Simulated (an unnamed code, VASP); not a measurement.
## AlHF2: VASP beside the unnamed code

```
Al H F
1.0
     2.65887    0.00000    0.00000
    -1.32944    2.30265    0.00000
     0.00000    0.00000   11.48078
Al H F
2 2 4
Cartesian
  1.3294 0.7675 2.8702
  0.0000 1.5351 8.6106
  0.0000 0.0000 0.0000
  0.0000 0.0000 5.7404
  1.3294 0.7675 10.4998
  0.0000 1.5351 0.9810
  0.0000 1.5351 4.7594
  1.3294 0.7675 6.7214
```

Change from the starting cell: species swapped into the Nb2GaC type (P6_3/mmc, No. 194).

Alike in both runs: task relaxation of cell and atoms; functional PBE; k mesh 18 × 18 × 4; occupations gaussian, width 0.1 eV; no spin polarisation.

```csv
,VASP,unnamed code
version,VASP 6.6.1,unnamed code
potentials or method,"VASP PAW PBE potentials, release 64 (Al, H, F)","scalar-relativistic, plane waves, PAW"
plane-wave cutoff (eV),600,420
valence electrons in the cell,36,36
```

VASP gave:

* gap on the k mesh at the Fermi level, each at its own relaxed structure (eV): none
* relaxed volume (Å³/atom): 8.74
* relaxed length of the cell vector where the two differ most in proportion (Å): 2.652

**Question.** Estimate the unnamed code's values.

**Answer.** gap on the k mesh at the Fermi level, each at its own relaxed structure (eV): none; relaxed volume (Å³/atom): 8.78; relaxed length of the cell vector where the two differ most in proportion (Å): 2.656.

A gap of «none» marks a metal or a gap that the smearing closes.

Run times:

- unnamed code: 34 s of wall time on 1 thread of an Intel Xeon Platinum 8488C (Sapphire Rapids), started by `dft run input.yaml --threads 1 --pin off --max-ram 2560MiB --backend cpu --events-out ev --progress --plain --runs-dir out`.

Each time is that of a single run on a shared host, so it is rough. The unnamed code's time covers its whole relaxation, of 5 steps. The unnamed code was a development build. These times show the scale of the cost.
